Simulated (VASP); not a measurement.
Set up this calculation in VASP 6.6.1, as the native input.

| Property | Result |
| --- | --- |
| Task | relaxation of cell and atoms |
| Functional | PBE |
| Potentials or basis | VASP PAW PBE potentials, release 64 (Cu, W_sv) |
| Cutoff | 600 eV |
| k mesh | 20 × 20 × 14 |
| Occupations | gaussian, width 0.1 eV |
| Spin | no spin polarisation |
| Dipole correction | no |
| Further INCAR settings | ALGO = Normal; EDIFF = 1e-06; IBRION = 2; EDIFFG = -0.01; NSW = 100; ISIF = 3 |

The structure of CuW lies in POSCAR:

```
CuW
1.0
    2.6715593715      0.0000000000      0.0000000000
    0.0000000000      2.6715593715      0.0000000000
    0.0000000000      0.0000000000      3.9373923062
Cu W
1 1
Direct
    0.5000000000      0.5000000000      0.5000000000
    0.0000000000      0.0000000000      0.0000000000
```

One way to write it, as run:

INCAR

```
ALGO     = Normal         # electronic algorithm
EDIFF    = 1E-6           # SCF threshold, eV
EDIFFG   = -0.01          # ionic threshold
ENCUT    = 600            # plane-wave cutoff, eV
GGA      = PE             # functional
IBRION   = 2              # ionic algorithm
ISIF     = 3              # what is computed and relaxed
ISMEAR   = 0              # smearing method
LASPH    = True           # aspherical terms in the spheres
LCHARG   = False          # write CHGCAR
LREAL    = False          # projectors in reciprocal space
LWAVE    = False          # write WAVECAR
NELM     = 100            # most SCF steps
NSW      = 100            # ionic steps
PREC     = Accurate       # precision mode
SIGMA    = 0.1            # smearing width, eV
```

KPOINTS

```
k-points
0
Gamma
  20 20 14
```

Potentials or basis: VASP PAW PBE potentials, release 64 (Cu, W_sv).

Launch:

```console
$ cat potpaw_PBE.64/Cu/POTCAR potpaw_PBE.64/W_sv/POTCAR > POTCAR
$ mpirun -np 1 vasp_std > vasp.out
```

It gave:

```
Relaxed volume                        : 14.12 Å³/atom
Relaxed cell                          : a = 2.651 Å, b = 2.651 Å, c = 4.016 Å, α = 90.00°, β = 90.00°, γ = 90.00°
Space group after relaxing (to 0.1 Å) : P4/mmm (No. 123)
Energy gained by relaxing             : 1.2 meV/atom
Ionic steps                           : 7
Pressure after relaxing               : 0.0 GPa
Band gap on the k mesh                : zero (an odd number of electrons rules out a gap without spin polarisation)
```

Caveat: spin-orbit coupling is left out, which moves the levels of the heavy elements.

It took 10 min on 1 thread of Intel(R) Xeon(R) Platinum 8488C (Sapphire Rapids) (shared host), peak memory 0.44 GiB.
